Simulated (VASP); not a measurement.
# HfB (Fm-3m) in VASP: single point with LDA

Aim: the single point of HfB with LDA.

Program: VASP 6.6.1. These are calculated values, not measurements. Logs are shortened: lines on timing, memory, paths and dates and some standing lists are left out, and cuts for length are marked.

## Step 1: The cell of the first run

It takes space group Fm-3m (No. 225, cubic). The conventional cell has a = 4.620 Å, b = 4.620 Å, c = 4.620 Å, α = 90.00°, β = 90.00°, γ = 90.00°. Hf (site symmetry m-3m) has 6 B at 2.31 Å within 3.1 Å. Within 3.1 Å of B (site symmetry m-3m) lie 6 Hf at 2.31 Å.

## Step 2: Single point, LDA

INCAR

```
PREC = Accurate
ENCUT = 500
EDIFF = 1E-6
ISMEAR = 0
SIGMA = 0.05
LREAL = F
LASPH = T
NELM = 120
ALGO = Normal
ISIF = 2
LWAVE = F
LCHARG = F
NBANDS = 14
GGA_COMPAT = F
```

KPOINTS

```
Automatic mesh
0
Gamma
  12 12 12
```

POSCAR

```
HfB
1.0
    0.0000000000      2.3100000000      2.3100000000
    2.3100000000      0.0000000000      2.3100000000
    2.3100000000      2.3100000000      0.0000000000
Hf B
1 1
Direct
    0.5000000000      0.5000000000      0.5000000000
    0.0000000000      0.0000000000      0.0000000000
```

Potentials or basis: VASP PAW LDA potentials, release 64 (Hf_pv, B).

Run with:

```
> cat potpaw_LDA.64/Hf_pv/POTCAR potpaw_LDA.64/B/POTCAR > POTCAR
> mpirun -np 1 vasp_std > vasp.out
```

OUTCAR:

```text
PREC = Accurate
   ENCUT = 500
   EDIFF = 1E-6
   ISMEAR = 0
   LREAL = F
   LASPH = T
   NELM = 120
   ISIF = 2

 ion  position               nearest neighbor table
   1  0.500  0.500  0.500-   2 2.31   2 2.31   2 2.31   2 2.31   2 2.31   2 2.31
   2  0.000  0.000  0.000-   1 2.31   1 2.31   1 2.31   1 2.31   1 2.31   1 2.31

  LATTYP: Found a face centered cubic cell.
 ALAT       =     4.6200000000

  Lattice vectors:

 A1 = (   0.0000000000,   2.3100000000,   2.3100000000)
 A2 = (   2.3100000000,   0.0000000000,   2.3100000000)
 A3 = (   2.3100000000,   2.3100000000,   0.0000000000)

Analysis of symmetry for initial positions (statically):
=====================================================================
 Subroutine PRICEL returns:
 Original cell was already a primitive cell.

 Routine SETGRP: Setting up the symmetry group for a
 face centered cubic supercell.

 Subroutine GETGRP returns: Found 48 space group operations
 (whereof 48 operations were pure point group operations)
 out of a pool of 48 trial point group operations.

The static configuration has the point symmetry O_h .

Analysis of symmetry for dynamics (positions and initial velocities):
=====================================================================
 Subroutine PRICEL returns:
 Original cell was already a primitive cell.

 Routine SETGRP: Setting up the symmetry group for a
 face centered cubic supercell.

 Subroutine GETGRP returns: Found 48 space group operations
 (whereof 48 operations were pure point group operations)
 out of a pool of 48 trial point group operations.

The dynamic configuration has the point symmetry O_h .

 Subroutine INISYM returns: Found 48 space group operations
 (whereof 48 operations are pure point group operations),
 and found     1 'primitive' translations

----------------------------------------------------------------------------------------

                                     Primitive cell

  volume of cell :      24.6528

  direct lattice vectors                    reciprocal lattice vectors
     0.000000000  2.310000000  2.310000000    -0.216450216  0.216450216  0.216450216
     2.310000000  0.000000000  2.310000000     0.216450216 -0.216450216  0.216450216
     2.310000000  2.310000000  0.000000000     0.216450216  0.216450216 -0.216450216

  length of vectors
     3.266833329  3.266833329  3.266833329     0.374902772  0.374902772  0.374902772

  position of ions in fractional coordinates (direct lattice)
     0.500000000  0.500000000  0.500000000
     0.000000000  0.000000000  0.000000000

  ion indices of the primitive-cell ions
[... 87 lines left out ...]
   NUPDOWN=      -1.0000    fix difference up-down
   EMIN   =  10.00;   EMAX   =-10.00  energy-range for DOS
   EFERMI =   0.00;   METHOD = LEGACY
   ISMEAR =     0;   SIGMA  =   0.05  broadening in eV -4-tet -1-fermi 0-gaus
   EFERMI_NEDOS =   21; number of points for ismear=-14 and -15
   IALGO  =     38    algorithm
   IMIX   =      4    mixing-type and parameters
     AMIX     =   0.40;   BMIX     =  1.00
     AMIX_MAG =   1.60;   BMIX_MAG =  1.00
  volume/ion in A,a.u.               =      12.33        83.18
  Fermi-wavevector in a.u.,A,eV,Ry     =   1.322617  2.499383 23.800871  1.749315
  Thomas-Fermi vector in A             =   2.452285
   LORBIT       =      0    0 simple, 1 ext, 2 COOP (PROOUT), +10 PAW based schemes
   GGA     = CA    functional components
   LHFCALC =     F    Hartree Fock is set to
   AEXX    =    0.0000 exact exchange contribution
   IVDW    =     0    specifies the selected vdW correction
   LEPSILON=     F    determine dielectric tensor
   LRPA    =     F    only Hartree local field effects (RPA)
 non-spin polarized calculation
 Gauss-broadening in eV      SIGMA  =   0.05
  energy-cutoff  :      500.00
  volume of cell :       24.65
 maximum number of plane-waves:       642
   NGX = 11   NGY = 11   NGZ = 11

 number of electron      13.0000002 magnetization

 Free energy of the ion-electron system (eV)
  ---------------------------------------------------
  ext. energy  EPLUGINS =         0.00000000
  ---------------------------------------------------
  free energy    TOTEN  =       -18.87734554 eV

  energy without entropy =      -18.87649512  energy(sigma->0) =      -18.87692033

 E-fermi :   5.0799     XC(G=0): -12.4529

 val. band max:        5.0516126172   @ k =   0.2500   0.0833   0.0000
 cond. band min:       5.0966971498   @ k =   0.5000   0.2500   0.0000
 fundamental gap:      0.0450845327
 Fermi energy:         5.0799286792

 k-point     1 :       0.0000    0.0000    0.0000
  band No.  band energies     occupation
      1     -23.0766      2.00000
      2     -23.0766      2.00000
      3     -23.0766      2.00000
      4      -4.3427      2.00000
      5       7.2067      0.00000
      6       7.2067      0.00000
      7       7.2067      0.00000
      8       9.0593      0.00000
      9       9.0593      0.00000
     10       9.0593      0.00000
     11       9.2497      0.00000
     12       9.2497      0.00000
     13      16.8486      0.00000
     14      18.2102      0.00000
[... 377 lines left out ...]
      1     -23.7503      2.00000
      2     -23.2974      2.00000
      3     -23.1849      2.00000
      4       0.4987      2.00000
      5       0.9588      2.00000
      6       3.9165      2.00000
      7       4.0743      2.00000
      8      10.7800      0.00000
      9      11.1085      0.00000
     10      11.9862      0.00000
     11      15.9994      0.00000
     12      16.9694      0.00000
     13      18.3022      0.00000
     14      19.3274      0.00000

 [... further k-points ...]

------------------------ aborting loop because EDIFF is reached ----------------------------------------

  FORCE on cell =-STRESS in cart. coord.  units (eV):
  Direction    XX          YY          ZZ          XY          YZ          ZX
  --------------------------------------------------------------------------------------
  -------------------------------------------------------------------------------------
  Total        3.0822491      3.0822491      3.0822491      0.0000000      0.0000000     -0.0000000
  in kB      200.3144947    200.3144947    200.3144947      0.0000000      0.0000000     -0.0000000
  external PRESSURE =     200.3144947 kB  Pullay stress =       0.0000000 kB

 VOLUME and BASIS-vectors are now :
 -----------------------------------------------------------------------------
  energy-cutoff  :      500.00
  volume of cell :       24.65
      direct lattice vectors                 reciprocal lattice vectors
     0.000000000  2.310000000  2.310000000    -0.216450216  0.216450216  0.216450216
     2.310000000  0.000000000  2.310000000     0.216450216 -0.216450216  0.216450216
     2.310000000  2.310000000  0.000000000     0.216450216  0.216450216 -0.216450216

 POSITION                                       TOTAL-FORCE (eV/Angst)
 -----------------------------------------------------------------------------------
      2.31000      2.31000      2.31000         0.000000      0.000000      0.000000
      0.00000      0.00000      0.00000        -0.000000     -0.000000     -0.000000
 -----------------------------------------------------------------------------------
    total drift:                               -0.000000     -0.000000      0.000000

  FREE ENERGIE OF THE ION-ELECTRON SYSTEM (eV)
  ---------------------------------------------------
  free  energy   TOTEN  =       -18.8773455402 eV

  energy  without entropy=      -18.8764951186  energy(sigma->0) =      -18.87692033
```

Run time: 11 s. Hardware: 1 thread of Intel Xeon 8481C, shared host; peak memory 0.15 GiB.

What came out:

- Free energy: -18.8773 eV
- Pressure: 20.0 GPa
- Band gap on the k mesh: zero (an odd number of electrons rules out a gap without spin polarisation)

Caveat: the cell stands under pressure; spin-orbit coupling is left out, which moves the levels of the heavy elements; an odd number of electrons without spin polarisation forces a metal; a magnetic or distorted state may lie lower.

The gap in the log of VASP goes by the Fermi energy; the results here count the filled bands.